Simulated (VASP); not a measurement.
Write the native input for VASP 6.6.1 that does the following.

* Task: single point
* Functional: r2SCAN
* Potentials or basis: VASP PAW PBE potentials, release 64 (Al, Ni)
* Cutoff: 520 eV
* k mesh: 10 × 10 × 10
* Occupations: gaussian, width 0.1 eV
* Spin: collinear spin, ferromagnetic start
* Starting moments: [0.0, 0.5, 0.5, 0.5] μB
* Dipole correction: no
* Further INCAR settings: ALGO = Normal; EDIFF = 1e-07; NBANDS = 28

AlNi3:

```
Al Ni
1.0
     3.56800    0.00000    0.00000
     0.00000    3.56800    0.00000
     0.00000    0.00000    3.56800
Al Ni
1 3
Direct
  0.00000 0.00000 0.00000
  0.00000 0.50000 0.50000
  0.50000 0.00000 0.50000
  0.50000 0.50000 0.00000
```

One way to write it, as run:

POSCAR

```
AlNi3
1.0
    3.5680000000      0.0000000000      0.0000000000
    0.0000000000      3.5680000000      0.0000000000
    0.0000000000      0.0000000000      3.5680000000
Al Ni
1 3
Direct
    0.0000000000      0.0000000000      0.0000000000
    0.0000000000      0.5000000000      0.5000000000
    0.5000000000      0.0000000000      0.5000000000
    0.5000000000      0.5000000000      0.0000000000
```

INCAR.step1

```
  PREC = Accurate
  ENCUT = 520
  ISMEAR = 0
  SIGMA = 0.1
  LREAL = False
  LASPH = True
  NELM = 150
  ISPIN = 2
  MAGMOM = 0 0.5 0.5 0.5
  LMAXMIX = 4
  NBANDS = 28
  GGA = PE
  ALGO = Normal
  EDIFF = 1E-4
  LWAVE = True
  LCHARG = False
```

INCAR.step2

```
  PREC = Accurate
  ENCUT = 520
  EDIFF = 1E-7
  ISMEAR = 0
  SIGMA = 0.1
  LREAL = False
  LASPH = True
  NELM = 150
  ALGO = Normal
  ISIF = 2
  LWAVE = False
  LCHARG = False
  ISPIN = 2
  MAGMOM = 0 0.5 0.5 0.5
  LORBIT = 11
  LMAXMIX = 4
  METAGGA = R2SCAN
  LMIXTAU = True
  NBANDS = 28
  ISTART = 1
```

KPOINTS

```
Automatic mesh
0
Gamma
  10 10 10
```

Potentials or basis: VASP PAW PBE potentials, release 64 (Al, Ni).

Run with:

```bash
$ cat potpaw_PBE.64/Al/POTCAR potpaw_PBE.64/Ni/POTCAR > POTCAR
$ cp INCAR.step1 INCAR
$ mpirun -np 1 vasp_std > vasp.out
$ cp INCAR.step2 INCAR
$ mpirun -np 1 vasp_std > vasp.out
```

It gave:

| Quantity | Value |
| --- | --- |
| Pressure | -6.5 GPa |
| Net moment | 0.90 μB per cell |
| Site moments | Al -0.02; Ni +0.34 μB |
| Valence electrons inside the program's atomic spheres | Al 0.81; Ni 9.41 |

Caveat: the cell stands under tension; the PAW data sets were made with another functional, which shifts forces and pressure a little.

Wall time 6.4 min on 1 thread of AMD EPYC 7R43 64-Core Processor (Zen 3), on a shared host, peak memory 0.22 GiB.
